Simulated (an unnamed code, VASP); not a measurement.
## One calculation of SnSe, two programs

Contents of INCAR:

```
SYSTEM = SnSe
PREC = Accurate
ENCUT = 520
EDIFF = 1E-6
ISMEAR = -1
SIGMA = 0.02
LREAL = .FALSE.
LASPH = .TRUE.
NELM = 60
ALGO = Normal
ISIF = 2
LWAVE = .FALSE.
LCHARG = .FALSE.
GGA = PE
NBANDS = 50
```

The input KPOINTS:

```
Automatic mesh
0
G
  2 6 6
  0 0 0
```

The input POSCAR:

```
SnSe
1.0
   11.7392579279      0.0000000000      0.0000000000
    0.0000000000      4.1294738267      0.0000000000
    0.0000000000      0.0000000000      4.7349639138
Sn Se
4 4
Direct
    0.6212215967      0.7500000000      0.3750499904
    0.8787784033      0.2500000000      0.8750499904
    0.3787784033      0.2500000000      0.6249500096
    0.1212215967      0.7500000000      0.1249500096
    0.1485983031      0.2500000000      0.5090445533
    0.6485983031      0.2500000000      0.9909554467
    0.3514016969      0.7500000000      0.0090445533
    0.8514016969      0.7500000000      0.4909554467
```

Input for the unnamed code:

```yaml
crystal:
  lattice:
    - [11.7392579279, 0.0, 0.0]
    - [0.0, 4.1294738267, 0.0]
    - [0.0, 0.0, 4.7349639138]
  atoms:
    - { symbol: Sn, position: [0.6212215967, 0.75, 0.3750499904] }
    - { symbol: Sn, position: [0.8787784033, 0.25, 0.8750499904] }
    - { symbol: Sn, position: [0.3787784033, 0.25, 0.6249500096] }
    - { symbol: Sn, position: [0.1212215967, 0.75, 0.1249500096] }
    - { symbol: Se, position: [0.1485983031, 0.25, 0.5090445533] }
    - { symbol: Se, position: [0.6485983031, 0.25, 0.9909554467] }
    - { symbol: Se, position: [0.3514016969, 0.75, 0.0090445533] }
    - { symbol: Se, position: [0.8514016969, 0.75, 0.4909554467] }
kpoints:
  mp_grid: { grid: [2, 6, 6] }
  band_path:
    path:
      - [0.0, 0.0, 0.0]
      - [0.5, 0.0, 0.0]
      - [0.5, 0.5, 0.0]
      - [0.0, 0.5, 0.0]
      - [0.0, 0.0, 0.5]
      - [0.5, 0.0, 0.5]
      - [0.5, 0.5, 0.5]
      - [0.0, 0.5, 0.5]
      - [0.0, 0.3333333333, 0.0]
      - [0.0, 0.0, 0.317708]
      - [0.0, 0.34375, 0.0]
    npoints: 1
hamiltonian:
  xc: pbe
scf:
  occupations: { method: fermi_dirac, width: 0.02 }
  n_extra_bands: 6
output:
  forces: true
  stress: true
  eigenvalues: true
```

Change from the starting cell: uniaxial_z strain +1.0%.

Alike in both runs: task single point; functional PBE; k mesh 2 × 6 × 6; occupations fermi-dirac, width 0.02 eV; no spin polarisation.

|  | VASP | unnamed code |
| --- | --- | --- |
| version | VASP 6.6.1 | unnamed code |
| potentials or method | VASP PAW PBE potentials, release 64 (Sn_d, Se) | plane waves, PAW |
| plane-wave cutoff (eV) | 520 | 420 |
| valence electrons in the cell | 80 | 120 |

The unnamed code gave:

```
gap on the k mesh at the Fermi level (eV)                     : 0.80
pressure (GPa)                                                : 0.9
traceless stress, the component that is largest in VASP (GPa) : -0.27
rms of the force components (eV/Å)                            : 0.125
```

Q: What did VASP give for the same quantities?

A: gap on the k mesh at the Fermi level (eV): 0.79; pressure (GPa): 1.0; traceless stress, the component that is largest in VASP (GPa): -0.27; rms of the force components (eV/Å): 0.134.

Atom by atom the forces differ by 0.010 eV/Å (rms over components). VASP's potentials hold 80 valence electrons a cell and the unnamed code's 120, so a difference there can come from the potentials and not from the codes.

How long it took:

|  | unnamed code | VASP |
| --- | --- | --- |
| wall time | 12 s | not given |
| run on | 2 threads | 1 core |
| processor | AMD EPYC 7R13 (Zen 3) | Intel Xeon 8259CL |
| launch command | `dft run input.yaml --threads 2 --pin off --max-ram 20275MiB --backend cpu --events-out ev --progress --plain --runs-dir out` | `mpirun -np 1 vasp_std > vasp.out` |

Each time is that of a single run on a host shared with other jobs, which can slow it. A run may also have computed things that aren't shown. The unnamed code was a development build. These times show the scale of the cost.
